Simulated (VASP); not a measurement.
# AlGa2N3 (Imm2) in VASP: single point with PBE

Aim: the single point of AlGa2N3 with PBE.

Program: VASP 6.6.1. These are calculated values, not measurements. Logs are shortened: lines on timing, memory, paths and dates and some standing lists are left out, and cuts for length are marked.

## 1. The cell of the first run

It takes space group Imm2 (No. 44, orthorhombic). The conventional cell has a = 3.183 Å, b = 9.547 Å, c = 4.497 Å, α = 90.00°, β = 90.00°, γ = 90.00°. Al (site symmetry mm2) has 4 N at 1.90 to 1.91 Å within 2.5 Å. Within 2.6 Å of Ga (site symmetry m) lie 4 N at 1.97 to 1.98 Å. Within 2.5 Å of N (site symmetry m) lie 1 Al at 1.90 Å and 3 Ga at 1.97 Å. Within 2.5 Å of N (site symmetry mm2) lie 2 Al at 1.91 Å and 2 Ga at 1.98 Å.

## 2. Single point, PBE

The input, INCAR:

```
ALGO = Normal
EDIFF = 1E-7
ENCUT = 520
GGA = PE
ISIF = 2
ISMEAR = 0
LASPH = T
LCHARG = F
LREAL = F
LWAVE = F
NBANDS = 31
NELM = 100
PREC = Accurate
SIGMA = 0.02
```

The input, KPOINTS:

```
k-points
0
Gamma
  10 10 10
```

The input, POSCAR:

```
AlGa2N3
1.0
    0.0000000000      2.2508438810     -2.2508438811
    4.4967758495      0.0000000000      0.0000000000
   -2.2483879247     -4.5008517901     -2.2500079090
Al Ga N
1 2 3
Direct
    0.0000000000      0.0007206640      0.0000000000
    0.3342221849      0.3339520827      0.6684443698
    0.6657778151      0.6655077129      0.3315556302
    0.8375205707      0.5942060309      0.6750411414
    0.1624794293      0.9191648895      0.3249588586
    0.5000000000      0.2364486200      0.0000000000
```

Potentials or basis: VASP PAW PBE potentials, release 64 (Al, Ga_d, N).

Run with:

```bash
cat potpaw_PBE.64/Al/POTCAR potpaw_PBE.64/Ga_d/POTCAR potpaw_PBE.64/N/POTCAR > POTCAR
mpirun -np 1 vasp_std > vasp.out
```

OUTCAR:

```text
EDIFF = 1E-7
   ENCUT = 520
   GGA = PE
   ISIF = 2
   ISMEAR = 0
   LASPH = T
   LREAL = F
   NELM = 100
   PREC = Accurate

 ion  position               nearest neighbor table
   1  0.000  0.001  0.000-   5 1.90   4 1.90   6 1.91   6 1.91
   2  0.334  0.334  0.668-   4 1.97   4 1.97   5 1.97   6 1.98
   3  0.666  0.666  0.332-   5 1.97   5 1.97   4 1.97   6 1.98
   4  0.838  0.594  0.675-   1 1.90   2 1.97   2 1.97   3 1.97
   5  0.162  0.919  0.325-   1 1.90   3 1.97   3 1.97   2 1.97
   6  0.500  0.236  0.000-   1 1.91   1 1.91   2 1.98   3 1.98

  LATTYP: Found a body centered orthorhombic cell.
 ALAT       =     3.1831739434
 B/A-ratio  =     1.4126704759
 C/A-ratio  =     2.9992571924

  Lattice vectors:

 A1 = (   2.2483879247,   4.5008517901,   2.2500079090)
 A2 = (  -2.2483879248,   2.2500079091,   4.5008517901)
 A3 = (   2.2483879248,  -4.5008517901,  -2.2500079090)

Analysis of symmetry for initial positions (statically):
=====================================================================
 Subroutine PRICEL returns:
 Original cell was already a primitive cell.

 Routine SETGRP: Setting up the symmetry group for a
 body centered orthorhombic supercell.

 Subroutine GETGRP returns: Found  4 space group operations
 (whereof  4 operations were pure point group operations)
 out of a pool of  8 trial point group operations.

The static configuration has the point symmetry C_2v.

Analysis of symmetry for dynamics (positions and initial velocities):
=====================================================================
 Subroutine PRICEL returns:
 Original cell was already a primitive cell.

 Routine SETGRP: Setting up the symmetry group for a
 body centered orthorhombic supercell.

 Subroutine GETGRP returns: Found  4 space group operations
 (whereof  4 operations were pure point group operations)
 out of a pool of  8 trial point group operations.

The dynamic configuration has the point symmetry C_2v.

 Subroutine INISYM returns: Found  4 space group operations
 (whereof  4 operations are pure point group operations),
 and found     1 'primitive' translations

----------------------------------------------------------------------------------------

                                     Primitive cell

  volume of cell :      68.3291

  direct lattice vectors                    reciprocal lattice vectors
     0.000000000  2.250843881 -2.250843881     0.000000000  0.148074266 -0.296203548
     4.496775849  0.000000000  0.000000000     0.222381554 -0.074064641 -0.074064641
    -2.248387925 -4.500851790 -2.250007909     0.000000000 -0.148129282 -0.148129282

  length of vectors
     3.183173943  4.496775849  5.511392808     0.331153333  0.245814356  0.209486440

  position of ions in fractional coordinates (direct lattice)
     0.000000000  0.000720664  0.000000000
     0.334222185  0.333952083  0.668444370
     0.665777815  0.665507713  0.331555630
     0.837520571  0.594206031  0.675041141
     0.162479429  0.919164890  0.324958859
     0.500000000  0.236448620  0.000000000

  ion indices of the primitive-cell ions
   primitive index   ion index
                 1           1
                 2           2
                 3           3
                 4           4
                 5           5
                 6           6

----------------------------------------------------------------------------------------

 KPOINTS: k-points

Automatic generation of k-mesh.
 Grid dimensions read from file:
 generate k-points for:   10   10   10

 Generating k-lattice:

  Cartesian coordinates                     Fractional coordinates (reciprocal lattice)
     0.000000000  0.014807427 -0.029620355     0.100000000  0.000000000  0.000000000
     0.022238155 -0.007406464 -0.007406464    -0.000000000  0.100000000  0.000000000
     0.000000000 -0.014812928 -0.014812928     0.000000000  0.000000000  0.100000000

  Length of vectors
     0.033115333  0.024581436  0.020948644

  Shift w.r.t. Gamma in fractional coordinates (k-lattice)
     0.000000000  0.000000000  0.000000000

 Subroutine IBZKPT returns following result:
 ===========================================

 Found    171 irreducible k-points:

 Following reciprocal coordinates:
            Coordinates               Weight
  0.000000  0.000000  0.000000      1.000000
  0.100000  0.000000 -0.000000      4.000000
  0.200000  0.000000 -0.000000      4.000000
  0.300000  0.000000  0.000000      4.000000
  0.400000  0.000000  0.000000      4.000000
  0.500000  0.000000  0.000000      2.000000
[... 16 lines left out ...]
 -0.400000  0.200000 -0.000000      8.000000
 -0.300000  0.200000  0.000000      8.000000
 [... further k-points ...]
   k-points           NKPTS =    171   k-points in BZ     NKDIM =    171   number of bands    NBANDS=     31
   number of dos      NEDOS =    301   number of ions     NIONS =      6
   total plane-waves  NPLWV =  36288
   dimension x,y,z NGX =    24 NGY =   36 NGZ =   42
   dimension x,y,z NGXF=    48 NGYF=   72 NGZF=   84
   ions per type =               1   2   3
   NGX,Y,Z   is equivalent  to a cutoff of  12.53, 13.31, 12.67 a.u.
   NGXF,Y,Z  is equivalent  to a cutoff of  25.07, 26.62, 25.34 a.u.
 SYSTEM =  unknown system
   PREC   = accura    normal or accurate (medium, high low for compatibility)
   ISTART =      0    job   : 0-new  1-cont  2-samecut
   ICHARG =      2    charge: 1-file 2-atom 10-const
   ISPIN  =      1    spin polarized calculation?
   LNONCOLLINEAR =      F non collinear calculations
   LSORBIT =      F    spin-orbit coupling
   LASPH  =      T    aspherical Exc in radial PAW
   ENCUT  =  520.0 eV  38.22 Ry    6.18 a.u.   5.92  8.36 10.25*2*pi/ulx,y,z
   NELM   =    100;   NELMIN=  2; NELMDL= -5     # of ELM steps
   EDIFF  = 0.1E-06   stopping-criterion for ELM
   LREAL  =      F    real-space projection
   EDIFFG = 0.1E-05   stopping-criterion for IOM
   NSW    =      0    number of steps for IOM
   IBRION =     -1    ionic relax: 0-MD 1-quasi-New 2-CG
   NFREE  =      0    steps in history (QN), initial steepest desc. (CG)
   ISIF   =      2    stress and relaxation
   ISYM   =      2    0-nonsym 1-usesym 2-fastsym
   POTIM  = 0.5000    time-step for ionic-motion
   TEBEG  =    0.0;   TEEND  =   0.0 temperature during run
   PSTRESS=    0.0 pullay stress
   NELECT =      44.0000    total number of electrons
   NUPDOWN=      -1.0000    fix difference up-down
   EMIN   =  10.00;   EMAX   =-10.00  energy-range for DOS
   EFERMI =   0.00;   METHOD = LEGACY
   ISMEAR =     0;   SIGMA  =   0.02  broadening in eV -4-tet -1-fermi 0-gaus
   EFERMI_NEDOS =   21; number of points for ismear=-14 and -15
   IALGO  =     38    algorithm
   IMIX   =      4    mixing-type and parameters
     AMIX     =   0.40;   BMIX     =  1.00
     AMIX_MAG =   1.60;   BMIX_MAG =  1.00
  volume/ion in A,a.u.               =      11.39        76.85
  Fermi-wavevector in a.u.,A,eV,Ry     =   1.413700  2.671505 27.191880  1.998547
  Thomas-Fermi vector in A             =   2.535318
   LORBIT       =      0    0 simple, 1 ext, 2 COOP (PROOUT), +10 PAW based schemes
   GGA     = PE    functional components
   LHFCALC =     F    Hartree Fock is set to
   AEXX    =    0.0000 exact exchange contribution
   IVDW    =     0    specifies the selected vdW correction
   LEPSILON=     F    determine dielectric tensor
   LRPA    =     F    only Hartree local field effects (RPA)
 non-spin polarized calculation
 Gauss-broadening in eV      SIGMA  =   0.02
  energy-cutoff  :      520.00
  volume of cell :       68.33
 maximum number of plane-waves:      1880
   NGX = 11   NGY = 17   NGZ = 21

 number of electron      44.0000023 magnetization

 Free energy of the ion-electron system (eV)
  ---------------------------------------------------
  ext. energy  EPLUGINS =         0.00000000
  ---------------------------------------------------
  free energy    TOTEN  =       -39.14723213 eV

  energy without entropy =      -39.14723213  energy(sigma->0) =      -39.14723213

 E-fermi :   5.3670     XC(G=0): -11.3136

 val. band max:        5.2482403821   @ k =   0.0000   0.0000   0.0000
 cond. band min:       7.5247005025   @ k =   0.0000   0.0000   0.0000
 fundamental gap:      2.2764601203
 Fermi energy:         5.3670153685

 k-point     1 :       0.0000    0.0000    0.0000
  band No.  band energies     occupation
      1     -10.1993      2.00000
      2      -9.1292      2.00000
      3      -8.9561      2.00000
      4      -7.9312      2.00000
      5      -7.9210      2.00000
      6      -7.9040      2.00000
[... 23 lines left out ...]
     30      16.0551      0.00000
     31      16.3724      0.00000

 k-point     2 :       0.1000    0.0000   -0.0000
  band No.  band energies     occupation
      1     -10.1133      2.00000
      2      -9.1234      2.00000
      3      -8.9472      2.00000
      4      -7.9223      2.00000
      5      -7.9112      2.00000
      6      -7.8803      2.00000
[... 23 lines left out ...]
     30      16.1868      0.00000
     31      16.2546      0.00000

 k-point     3 :       0.2000    0.0000   -0.0000
  band No.  band energies     occupation
      1      -9.8796      2.00000
      2      -9.1104      2.00000
      3      -8.9254      2.00000
      4      -7.8918      2.00000
      5      -7.8637      2.00000
      6      -7.8342      2.00000
[... 23 lines left out ...]
     30      16.0740      0.00000
     31      16.2826      0.00000

 k-point     4 :       0.3000    0.0000    0.0000
  band No.  band energies     occupation
      1      -9.5789      2.00000
      2      -9.1011      2.00000
      3      -8.8969      2.00000
      4      -7.8477      2.00000
      5      -7.8393      2.00000
      6      -7.8131      2.00000
[... 23 lines left out ...]
     30      15.8373      0.00000
     31      16.3516      0.00000

 k-point     5 :       0.4000    0.0000    0.0000
  band No.  band energies     occupation
      1      -9.3380      2.00000
      2      -9.1047      2.00000
      3      -8.8630      2.00000
      4      -7.8469      2.00000
      5      -7.8339      2.00000
      6      -7.8034      2.00000
[... 23 lines left out ...]
     30      15.3340      0.00000
     31      17.2308      0.00000
[... 542 lines left out ...]
     30      15.8766      0.00000
     31      16.7846      0.00000

 k-point    22 :       0.5000    0.2000    0.0000
  band No.  band energies     occupation
      1      -9.2605      2.00000
      2      -9.1162      2.00000
      3      -8.8396      2.00000
      4      -7.8631      2.00000
      5      -7.8425      2.00000
      6      -7.8052      2.00000
[... 23 lines left out ...]
     30      15.9641      0.00000
     31      16.7026      0.00000

 k-point    23 :      -0.4000    0.2000   -0.0000
  band No.  band energies     occupation
      1      -9.3570      2.00000
      2      -9.1007      2.00000
      3      -8.8605      2.00000
      4      -7.8608      2.00000
      5      -7.8396      2.00000
      6      -7.8105      2.00000
[... 23 lines left out ...]
     30      16.1709      0.00000
     31      16.4525      0.00000

 k-point    24 :      -0.3000    0.2000    0.0000
  band No.  band energies     occupation
      1      -9.5543      2.00000
      2      -9.0986      2.00000
      3      -8.9041      2.00000
      4      -7.8681      2.00000
      5      -7.8557      2.00000
      6      -7.8158      2.00000
[... 23 lines left out ...]
     30      16.0682      0.00000
     31      16.3610      0.00000

 [... further k-points ...]

------------------------ aborting loop because EDIFF is reached ----------------------------------------

  FORCE on cell =-STRESS in cart. coord.  units (eV):
  Direction    XX          YY          ZZ          XY          YZ          ZX
  --------------------------------------------------------------------------------------
  -------------------------------------------------------------------------------------
  Total       -0.0422831     -0.0348937     -0.0348937      0.0000000      0.0246060      0.0000000
  in kB       -0.9914531     -0.8181858     -0.8181858      0.0000000      0.5769597      0.0000000
  external PRESSURE =      -0.8759416 kB  Pullay stress =       0.0000000 kB

 VOLUME and BASIS-vectors are now :
 -----------------------------------------------------------------------------
  energy-cutoff  :      520.00
  volume of cell :       68.33
      direct lattice vectors                 reciprocal lattice vectors
     0.000000000  2.250843881 -2.250843881     0.000000000  0.148074266 -0.296203548
     4.496775849  0.000000000  0.000000000     0.222381554 -0.074064641 -0.074064641
    -2.248387925 -4.500851790 -2.250007909     0.000000000 -0.148129282 -0.148129282

 POSITION                                       TOTAL-FORCE (eV/Angst)
 -----------------------------------------------------------------------------------
      0.00324      0.00000      0.00000         0.003455      0.000000     -0.000000
     -0.00121     -2.25629     -2.25629         0.004490      0.003126      0.003126
      2.24717      0.00628     -2.24456         0.004490     -0.003126     -0.003126
      1.15426     -1.15313     -3.40398         0.009610     -0.012871     -0.012871
      3.40264     -1.09688     -1.09688         0.009610      0.012871      0.012871
      1.06326      1.12542     -1.12542        -0.031654      0.000000      0.000000
 -----------------------------------------------------------------------------------
    total drift:                                0.000225     -0.000011      0.000005

  FREE ENERGIE OF THE ION-ELECTRON SYSTEM (eV)
  ---------------------------------------------------
  free  energy   TOTEN  =       -39.1472321270 eV

  energy  without entropy=      -39.1472321270  energy(sigma->0) =      -39.14723213
```

It took 4.8 min on 1 thread of Intel Xeon Platinum 8488C (Sapphire Rapids), shared host; peak memory 0.41 GiB.

What came out:

```yaml
Free_energy: -39.1472 eV
Pressure: -0.1 GPa
Largest_force: 0.032 eV/Å
Band_gap_on_the_k_mesh: 2.28 eV
```

Forces in eV/Å, atoms in the order of the input:
```
Al   0.003  0.000  0.000
Ga   0.004  0.003  0.003
Ga   0.004 -0.003 -0.003
N    0.010 -0.013 -0.013
N    0.010  0.013  0.013
N   -0.032  0.000  0.000
```

A k mesh can miss the band edges.
